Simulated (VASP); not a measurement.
# In3Cu (Pm-3m) in VASP: settings compared

Aim: see how the results for In3Cu move with the level of theory and the settings. Levels: BLYP+U, PBE, RPBE+U, PBEsol. Tasks: single point.

Everything below comes from runs of VASP 6.6.1. Logs are shortened: lines on timing, memory, paths and dates and some standing lists are left out, and cuts for length are marked.

### Step 1. The cell of the first run

The structure is cubic, space group Pm-3m (No. 221). The conventional cell has a = 4.483 Å, b = 4.483 Å, c = 4.483 Å, α = 90.00°, β = 90.00°, γ = 90.00°. In (site symmetry 4/mmm) has 8 In at 3.17 Å and 4 Cu at 3.17 Å within 4.2 Å. Within 4.2 Å of Cu (site symmetry m-3m) lie 12 In at 3.17 Å.

### Step 2. Single point, BLYP+U

Input file INCAR:

```
AGGAC = 1.0 ; AGGAX = 1.0
ALDAC = 0.0 ; ALDAX = 1.0
ALGO = Normal ; EDIFF = 1E-6
ENCUT = 820 ; GGA = B5
GGA_COMPAT = F ; ISIF = 2
ISMEAR = 0 ; LASPH = T
LCHARG = F ; LDAU = T
LDAUJ = 0.34 0 ; LDAUL = 2 -1
LDAUPRINT = 1 ; LDAUTYPE = 1
LDAUU = 5.8 0 ; LMAXMIX = 4
LREAL = F ; LWAVE = F
NBANDS = 37 ; NELM = 200
PREC = Accurate ; SIGMA = 0.1
```

Input file KPOINTS:

```
k-points
0
Gamma
  2 2 2
```

Input file POSCAR:

```
In3Cu
1.0
    4.4827670000      0.0000000000      0.0000000000
    0.0000000000      4.4827670000      0.0000000000
    0.0000000000      0.0000000000      4.4827670000
In Cu
3 1
Direct
    0.0000000000      0.5000000000      0.5000000000
    0.5000000000      0.0000000000      0.5000000000
    0.5000000000      0.5000000000      0.0000000000
    0.0000000000      0.0000000000      0.0000000000
```

Potentials or basis: VASP PAW PBE potentials, release 64 (In_d, Cu_sv_GW).

The run is started by

```bash
> cat potpaw_PBE.64/In_d/POTCAR potpaw_PBE.64/Cu_sv_GW/POTCAR > POTCAR
> mpirun -np 1 vasp_std > vasp.out
```

OUTCAR:

```text
EDIFF = 1E-6
   ENCUT = 820
   GGA = B5
   ISIF = 2
   ISMEAR = 0
   LASPH = T
   LREAL = F
   NELM = 200
   PREC = Accurate

 ion  position               nearest neighbor table
   1  0.000  0.500  0.500-   2 3.17   3 3.17   4 3.17   3 3.17   4 3.17   2 3.17   4 3.17   4 3.17
                             2 3.17   3 3.17   3 3.17   2 3.17
   2  0.500  0.000  0.500-   1 3.17   3 3.17   4 3.17   3 3.17   4 3.17   1 3.17   3 3.17   3 3.17
                             1 3.17   4 3.17   4 3.17   1 3.17
   3  0.500  0.500  0.000-   1 3.17   2 3.17   4 3.17   1 3.17   2 3.17   2 3.17   4 3.17   2 3.17
                             1 3.17   4 3.17   1 3.17   4 3.17
   4  0.000  0.000  0.000-   1 3.17   2 3.17   3 3.17   1 3.17   2 3.17   1 3.17   3 3.17   1 3.17
                             2 3.17   3 3.17   2 3.17   3 3.17

  LATTYP: Found a simple cubic cell.
 ALAT       =     4.4827670000

  Lattice vectors:

 A1 = (   4.4827670000,   0.0000000000,   0.0000000000)
 A2 = (   0.0000000000,   4.4827670000,   0.0000000000)
 A3 = (   0.0000000000,   0.0000000000,   4.4827670000)

Analysis of symmetry for initial positions (statically):
=====================================================================
 Subroutine PRICEL returns:
 Original cell was already a primitive cell.

 Routine SETGRP: Setting up the symmetry group for a
 simple cubic supercell.

 Subroutine GETGRP returns: Found 48 space group operations
 (whereof 48 operations were pure point group operations)
 out of a pool of 48 trial point group operations.

The static configuration has the point symmetry O_h .

Analysis of symmetry for dynamics (positions and initial velocities):
=====================================================================
 Subroutine PRICEL returns:
 Original cell was already a primitive cell.

 Routine SETGRP: Setting up the symmetry group for a
 simple cubic supercell.

 Subroutine GETGRP returns: Found 48 space group operations
 (whereof 48 operations were pure point group operations)
 out of a pool of 48 trial point group operations.

The dynamic configuration has the point symmetry O_h .

 Subroutine INISYM returns: Found 48 space group operations
 (whereof 48 operations are pure point group operations),
 and found     1 'primitive' translations

----------------------------------------------------------------------------------------

                                     Primitive cell

  volume of cell :      90.0821

  direct lattice vectors                    reciprocal lattice vectors
     4.482767000  0.000000000  0.000000000     0.223076506  0.000000000  0.000000000
     0.000000000  4.482767000  0.000000000     0.000000000  0.223076506  0.000000000
     0.000000000  0.000000000  4.482767000     0.000000000  0.000000000  0.223076506

  length of vectors
     4.482767000  4.482767000  4.482767000     0.223076506  0.223076506  0.223076506

  position of ions in fractional coordinates (direct lattice)
     0.000000000  0.500000000  0.500000000
     0.500000000  0.000000000  0.500000000
     0.500000000  0.500000000  0.000000000
     0.000000000  0.000000000  0.000000000

  ion indices of the primitive-cell ions
   primitive index   ion index
                 1           1
                 2           2
                 3           3
                 4           4

----------------------------------------------------------------------------------------

 KPOINTS: k-points

Automatic generation of k-mesh.
 Grid dimensions read from file:
 generate k-points for:    2    2    2

 Generating k-lattice:

  Cartesian coordinates                     Fractional coordinates (reciprocal lattice)
     0.111538253  0.000000000  0.000000000     0.500000000  0.000000000  0.000000000
     0.000000000  0.111538253  0.000000000     0.000000000  0.500000000  0.000000000
     0.000000000  0.000000000  0.111538253     0.000000000  0.000000000  0.500000000

  Length of vectors
     0.111538253  0.111538253  0.111538253

  Shift w.r.t. Gamma in fractional coordinates (k-lattice)
     0.000000000  0.000000000  0.000000000

 Subroutine IBZKPT returns following result:
 ===========================================

 Found      4 irreducible k-points:

 Following reciprocal coordinates:
            Coordinates               Weight
  0.000000  0.000000  0.000000      1.000000
  0.500000  0.000000  0.000000      3.000000
  0.500000  0.500000  0.000000      3.000000
  0.500000  0.500000  0.500000      1.000000
   k-points           NKPTS =      4   k-points in BZ     NKDIM =      4   number of bands    NBANDS=     37
   number of dos      NEDOS =    301   number of ions     NIONS =      4
   total plane-waves  NPLWV =  74088
   dimension x,y,z NGX =    42 NGY =   42 NGZ =   42
   dimension x,y,z NGXF=    84 NGYF=   84 NGZF=   84
   ions per type =               3   1
   NGX,Y,Z   is equivalent  to a cutoff of  15.58, 15.58, 15.58 a.u.
   NGXF,Y,Z  is equivalent  to a cutoff of  31.15, 31.15, 31.15 a.u.
 SYSTEM =  unknown system
   PREC   = accura    normal or accurate (medium, high low for compatibility)
   ISTART =      0    job   : 0-new  1-cont  2-samecut
   ICHARG =      2    charge: 1-file 2-atom 10-const
   ISPIN  =      1    spin polarized calculation?
   LNONCOLLINEAR =      F non collinear calculations
   LSORBIT =      F    spin-orbit coupling
   LASPH  =      T    aspherical Exc in radial PAW
   ENCUT  =  820.0 eV  60.27 Ry    7.76 a.u.  10.47 10.47 10.47*2*pi/ulx,y,z
   NELM   =    200;   NELMIN=  2; NELMDL= -5     # of ELM steps
   EDIFF  = 0.1E-05   stopping-criterion for ELM
   LREAL  =      F    real-space projection
   EDIFFG = 0.1E-04   stopping-criterion for IOM
   NSW    =      0    number of steps for IOM
   IBRION =     -1    ionic relax: 0-MD 1-quasi-New 2-CG
   NFREE  =      0    steps in history (QN), initial steepest desc. (CG)
   ISIF   =      2    stress and relaxation
   ISYM   =      2    0-nonsym 1-usesym 2-fastsym
   POTIM  = 0.5000    time-step for ionic-motion
   TEBEG  =    0.0;   TEEND  =   0.0 temperature during run
   PSTRESS=    0.0 pullay stress
   NELECT =      58.0000    total number of electrons
   NUPDOWN=      -1.0000    fix difference up-down
   EMIN   =  10.00;   EMAX   =-10.00  energy-range for DOS
   EFERMI =   0.00;   METHOD = LEGACY
   ISMEAR =     0;   SIGMA  =   0.10  broadening in eV -4-tet -1-fermi 0-gaus
   EFERMI_NEDOS =   21; number of points for ismear=-14 and -15
   IALGO  =     38    algorithm
   IMIX   =      4    mixing-type and parameters
     AMIX     =   0.40;   BMIX     =  1.00
     AMIX_MAG =   1.60;   BMIX_MAG =  1.00
  volume/ion in A,a.u.               =      22.52       151.98
  Fermi-wavevector in a.u.,A,eV,Ry     =   1.413637  2.671387 27.189480  1.998370
  Thomas-Fermi vector in A             =   2.535262
   LORBIT       =      0    0 simple, 1 ext, 2 COOP (PROOUT), +10 PAW based schemes
 LDA+U is selected, type is set to LDAUTYPE =  1
   angular momentum for each species LDAUL =     2   -1
   U (eV)           for each species LDAUU =   5.8  0.0
   J (eV)           for each species LDAUJ =   0.3  0.0
   GGA     = B5    functional components
   LHFCALC =     F    Hartree Fock is set to
   AEXX    =    0.0000 exact exchange contribution
   IVDW    =     0    specifies the selected vdW correction
   LEPSILON=     F    determine dielectric tensor
   LRPA    =     F    only Hartree local field effects (RPA)
 non-spin polarized calculation
 Gauss-broadening in eV      SIGMA  =   0.10
  energy-cutoff  :      820.00
  volume of cell :       90.08
 maximum number of plane-waves:      4828
 NGX is ok and might be reduce to    42

atom =   1  type =  1  l = 2

 onsite density matrix

spin component  1
[... 83 lines left out ...]
  o =  0.9952  v =  0.0000  0.0000  0.0000 -0.0000 -1.0000  0.0000  0.0000  0.0000  0.0000  0.0000      0.0000  0.0000  0.0000  0.0000  0.0000  0.0000  0.0000  0.0000  0.0000  0.0000
  o =  0.9952  v =  0.0000  0.0000  0.0000  0.0000  0.0000  0.0000  0.0000  0.0000 -0.0000 -1.0000      0.0000  0.0000  0.0000  0.0000  0.0000  0.0000  0.0000  0.0000  0.0000  0.0000
  o =  0.9960  v =  0.0000  0.0000  0.0000  0.0000  0.0000  1.0000  0.0000  0.0000  0.0000  0.0000      0.0000  0.0000  0.0000  0.0000  0.0000  0.0000  0.0000  0.0000  0.0000  0.0000
  o =  0.9960  v =  1.0000  0.0000  0.0000  0.0000  0.0000  0.0000  0.0000  0.0000  0.0000  0.0000      0.0000  0.0000  0.0000  0.0000  0.0000  0.0000  0.0000  0.0000  0.0000  0.0000
  o =  0.9960  v =  0.0000  0.0000 -1.0000  0.0000 -0.0000  0.0000  0.0000  0.0000  0.0000  0.0000      0.0000  0.0000  0.0000  0.0000  0.0000  0.0000  0.0000  0.0000  0.0000  0.0000
  o =  0.9960  v =  0.0000  0.0000  0.0000  0.0000  0.0000  0.0000  0.0000 -1.0000  0.0000 -0.0000      0.0000  0.0000  0.0000  0.0000  0.0000  0.0000  0.0000  0.0000  0.0000  0.0000
  o =  0.9968  v =  0.0000  0.0415  0.0000  0.9991 -0.0000  0.0000  0.0000  0.0000  0.0000  0.0000      0.0000  0.0000  0.0000  0.0000  0.0000  0.0000  0.0000  0.0000  0.0000  0.0000
  o =  0.9968  v =  0.0000  0.0000  0.0000  0.0000  0.0000  0.0000  0.0415  0.0000  0.9991 -0.0000      0.0000  0.0000  0.0000  0.0000  0.0000  0.0000  0.0000  0.0000  0.0000  0.0000
  o =  0.9968  v =  0.0000  0.0000  0.0000  0.0000  0.0000  0.0000 -0.9991 -0.0000  0.0415 -0.0000      0.0000  0.0000  0.0000  0.0000  0.0000  0.0000  0.0000  0.0000  0.0000  0.0000
  o =  0.9968  v =  0.0000 -0.9991 -0.0000  0.0415 -0.0000  0.0000  0.0000  0.0000  0.0000  0.0000      0.0000  0.0000  0.0000  0.0000  0.0000  0.0000  0.0000  0.0000  0.0000  0.0000

 number of electron      58.0000007 magnetization

 Free energy of the ion-electron system (eV)
  ---------------------------------------------------
  ext. energy  EPLUGINS =         0.00000000
  ---------------------------------------------------
  free energy    TOTEN  =        -5.96547446 eV

  energy without entropy =       -5.92681075  energy(sigma->0) =       -5.94614260

 E-fermi :   8.5613     XC(G=0): -10.0966

 val. band max:        8.5308619725   @ k =   0.5000   0.0000   0.0000
 cond. band min:       8.7957029512   @ k =   0.5000   0.0000   0.0000
 fundamental gap:      0.2648409787
 Fermi energy:         8.5612748786

 k-point     1 :       0.0000    0.0000    0.0000
  band No.  band energies     occupation
      1    -103.8728      2.00000
      2     -61.5574      2.00000
      3     -61.5574      2.00000
      4     -61.5574      2.00000
      5      -9.4706      2.00000
      6      -9.4706      2.00000
[... 149 lines left out ...]
     36      18.2408      0.00000
     37      18.2428      0.00000

------------------------ aborting loop because EDIFF is reached ----------------------------------------

  FORCE on cell =-STRESS in cart. coord.  units (eV):
  Direction    XX          YY          ZZ          XY          YZ          ZX
  --------------------------------------------------------------------------------------
  -------------------------------------------------------------------------------------
  Total        4.1928339      4.1928339      4.1928339     -0.0000000      0.0000000     -0.0000000
  in kB       74.5726788     74.5726788     74.5726788     -0.0000000      0.0000000     -0.0000000
  external PRESSURE =      74.5726788 kB  Pullay stress =       0.0000000 kB

 VOLUME and BASIS-vectors are now :
 -----------------------------------------------------------------------------
  energy-cutoff  :      820.00
  volume of cell :       90.08
      direct lattice vectors                 reciprocal lattice vectors
     4.482767000  0.000000000  0.000000000     0.223076506  0.000000000  0.000000000
     0.000000000  4.482767000  0.000000000     0.000000000  0.223076506  0.000000000
     0.000000000  0.000000000  4.482767000     0.000000000  0.000000000  0.223076506

 POSITION                                       TOTAL-FORCE (eV/Angst)
 -----------------------------------------------------------------------------------
      0.00000      2.24138      2.24138         0.000000      0.000000      0.000000
      2.24138      0.00000      2.24138         0.000000      0.000000      0.000000
      2.24138      2.24138      0.00000         0.000000      0.000000      0.000000
      0.00000      0.00000      0.00000         0.000000      0.000000      0.000000
 -----------------------------------------------------------------------------------
    total drift:                                0.000000     -0.000000     -0.000000

  FREE ENERGIE OF THE ION-ELECTRON SYSTEM (eV)
  ---------------------------------------------------
  free  energy   TOTEN  =        -5.9654744616 eV

  energy  without entropy=       -5.9268107472  energy(sigma->0) =       -5.94614260
```

Wall time 60 s (1 thread of Intel Xeon Platinum 8259CL at 2.50GHz (Skylake/Cascade Lake), shared host); peak memory 0.26 GiB.

Results:

```yaml
Free_energy: -5.9655 eV
Pressure: 7.5 GPa
Band_gap_on_the_k_mesh: zero (bands 29 and 30 overlap by 4.24 eV)
```

Levels at points of the mesh, in eV from the Fermi level:
```csv
k point,band 28,band 29,band 30,band 31,band 32,band 33
"(0.00, 0.00, 0.00)",-2.22,-1.42,-1.42,-0.30,4.52,4.52
"(0.50, 0.00, 0.00)",-0.03,-0.03,0.23,0.48,0.48,1.66
"(0.50, 0.50, 0.00)",-2.92,1.64,1.75,2.30,2.30,2.37
"(0.50, 0.50, 0.50)",-3.12,-2.60,-2.60,-2.60,-2.09,9.16
```

Eigenvalues of the final occupation matrices:
```
    site  spin  trace               eigenvalues
site 1 d     1   4.98  1.00 1.00 1.00 1.00 1.00
site 1 d     2   4.98  1.00 1.00 1.00 1.00 1.00
site 2 d     1   4.98  1.00 1.00 1.00 1.00 1.00
site 2 d     2   4.98  1.00 1.00 1.00 1.00 1.00
site 3 d     1   4.98  1.00 1.00 1.00 1.00 1.00
site 3 d     2   4.98  1.00 1.00 1.00 1.00 1.00
```

Caveat: the k points lie up to 0.70 Å⁻¹ apart, too coarse for converged energies and pressures of a metal; the PAW data sets were made with another functional, which shifts forces and pressure a little; spin-orbit coupling is left out, which moves the levels of the heavy elements; U without spin polarisation on a metal has little footing; the U is typed as a test and isn't derived for this compound.

[end of part 1 of 2]

The gap in the log of VASP goes by the Fermi energy; the results here count the filled bands.